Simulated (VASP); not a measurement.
Si, 4 atoms in the cell. The typed cell holds 4 atoms: a = 3.802 Å, b = 3.802 Å, c = 6.289 Å, α = 90.00°, β = 90.00°, γ = 120.00°.  This cell differs from its parent crystal: atom 1 (Si) moved by (-0.150, -0.300) A along x and z.

```yaml
Program: VASP 6.6.1
Task: single point
Functional: LDA
Potentials_or_basis: VASP PAW LDA potentials, release 64 (Si)
Cutoff: 500 eV
k_mesh: 12 × 12 × 6
Occupations: gaussian, width 0.03 eV
Spin: no spin polarisation
Dipole_correction: no
Further_INCAR_settings: ALGO = Normal; EDIFF = 1e-06; NBANDS = 16
```

Potentials or basis: VASP PAW LDA potentials, release 64 (Si).

Run with:

```sh
$ cat potpaw_LDA.64/Si/POTCAR > POTCAR
$ mpirun -np 1 vasp_std > vasp.out
```

Hardware: 1 thread of Oxide Virtual Turin-like Processor, on a shared host.

Q: How long does it take, and how much memory?

A: Run time: 7.8 min on 1 thread of Oxide Virtual Turin-like Processor, on a shared host, peak memory 0.4 GiB. Counts: scf iterations 12, k points 436.
